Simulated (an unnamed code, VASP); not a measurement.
## B in VASP and in the unnamed code

```
B
1.0
     2.16848    0.00000    0.00000
    -0.96138    2.00886    0.00000
    -0.62583   -0.91250    5.30313
B
3
Direct
  0.58607 0.74142 0.33526
  0.41393 0.25858 0.66474
  0.00000 0.00000 0.00000
```

Alike in both runs: task single point; functional PBE; k mesh 8 × 8 × 4; occupations gaussian, width 0.1 eV; no spin polarisation.

```csv
,VASP,unnamed code
version,VASP 6.6.1,unnamed code
potentials or method,"VASP PAW PBE potentials, release 64 (B)","scalar-relativistic, plane waves, PAW"
plane-wave cutoff (eV),520,420
valence electrons in the cell,9,9
```

|  | VASP | unnamed code | unnamed code less VASP |
| --- | --- | --- | --- |
| gap on the k mesh at the Fermi level (eV) | none | none | - |
| rms of the force components (eV/Å) | 0.342 | 0.342 | -0.0004 |

Atom by atom the forces differ by 0.000 eV/Å (rms over components). A gap of «none» marks a metal or a gap that the smearing closes.

The k mesh is coarse, so the values compare programs but aren't converged.

Run times:

|  | VASP | unnamed code |
| --- | --- | --- |
| wall time | not given | 3.8 s |
| run on | 1 core | 1 thread |
| processor | Intel Xeon 6975P-C (Granite Rapids) | Intel Xeon at 2.5 GHz (Skylake/Cascade Lake) |
| launch command | `mpirun -np 1 vasp_std > vasp.out` | `dft run input.yaml --threads 1 --pin off --max-ram 2560MiB --backend cpu --events-out ev --progress --plain --runs-dir out` |

Each run was timed once on a host shared with other jobs, which can slow it. A time includes anything else that the run computed. The unnamed code was a development build. These times show the scale of the cost.
